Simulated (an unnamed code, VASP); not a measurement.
NaH: VASP beside the unnamed code

File INCAR:

```
PREC = Accurate
ENCUT = 520
EDIFF = 1E-6
ISMEAR = 0
SIGMA = 0.1
LREAL = F
LASPH = T
NELM = 60
ALGO = Normal
ISIF = 2
LWAVE = F
LCHARG = F
GGA = PE
NBANDS = 26
```

KPOINTS

```
Automatic mesh
0
Gamma
  4 2 4
```

File POSCAR:

```
NaH
1.0
    1.7629647984      3.0535446028      0.0000000000
   -5.2888943952      3.0535446028      0.0000000000
    0.0000000000     -2.0356964019      6.1056991000
Na H
4 4
Direct
    0.3629925000      0.1209975000      0.7259850000
    0.8629925000      0.6209975000      0.7259850000
    0.6095130000      0.2031710000      0.2190260000
    0.1095130000      0.7031710000      0.2190260000
    0.0206520000      0.0068840000      0.0413040000
    0.5206520000      0.5068840000      0.0413040000
    0.7852950000      0.2617650000      0.5705900000
    0.2852950000      0.7617650000      0.5705900000
```

Input for the unnamed code:

```yaml
crystal:
  lattice:
    - [1.7629647984, 3.0535446028, 0.0]
    - [-5.2888943952, 3.0535446028, 0.0]
    - [0.0, -2.0356964019, 6.1056991]
  atoms:
    - { symbol: Na, position: [0.3629925, 0.1209975, 0.725985] }
    - { symbol: Na, position: [0.8629925, 0.6209975, 0.725985] }
    - { symbol: Na, position: [0.609513, 0.203171, 0.219026] }
    - { symbol: Na, position: [0.109513, 0.703171, 0.219026] }
    - { symbol: H, position: [0.020652, 0.006884, 0.041304] }
    - { symbol: H, position: [0.520652, 0.506884, 0.041304] }
    - { symbol: H, position: [0.785295, 0.261765, 0.57059] }
    - { symbol: H, position: [0.285295, 0.761765, 0.57059] }
basis:
  ecutwfc: 420
kpoints:
  mp_grid: { grid: [4, 2, 4] }
hamiltonian:
  xc: pbe
scf:
  occupations: { method: gaussian, width: 0.1 }
  lower_state_search: "off"
output:
  forces: true
  stress: true
  eigenvalues: true
```

Alike in both runs: task single point; functional PBE; k mesh 4 × 2 × 4; occupations gaussian, width 0.1 eV; no spin polarisation.

|  | VASP | unnamed code |
| --- | --- | --- |
| version | VASP 6.6.1 | unnamed code |
| potentials or method | VASP PAW PBE potentials, release 64 (Na_pv, H) | scalar-relativistic, plane waves, PAW |
| plane-wave cutoff (eV) | 520 | 420 |
| valence electrons in the cell | 32 | 40 |

The unnamed code gave:

```
gap on the k mesh at the Fermi level (eV) : 3.23
least direct gap on the mesh (eV)         : 3.66
pressure (GPa)                            : 0.0
```

Task: Which values does VASP return?

Result: gap on the k mesh at the Fermi level (eV): 3.23; least direct gap on the mesh (eV): 3.65; pressure (GPa): 0.0.

VASP's potentials hold 32 valence electrons a cell and the unnamed code's 40, so a difference there can come from the potentials and not from the codes.

The k mesh is coarse, so the values compare programs but aren't converged.

Time and hardware:

|  | VASP | unnamed code |
| --- | --- | --- |
| wall time | not given | 2.2 s |
| run on | 1 core | 1 thread |
| processor | Intel Xeon 6975P-C (Granite Rapids) | Intel Xeon 6975P-C (Granite Rapids) |
| launch command | `mpirun -np 1 vasp_std > vasp.out` | `dft run input.yaml --threads 1 --pin off --max-ram 3072MiB --backend cpu --events-out ev --progress --plain --runs-dir out` |

Each time is that of a single run on a host shared with other jobs, which can slow it. A time includes anything else that the run computed. The unnamed code was a development build. These times show the scale of the cost.
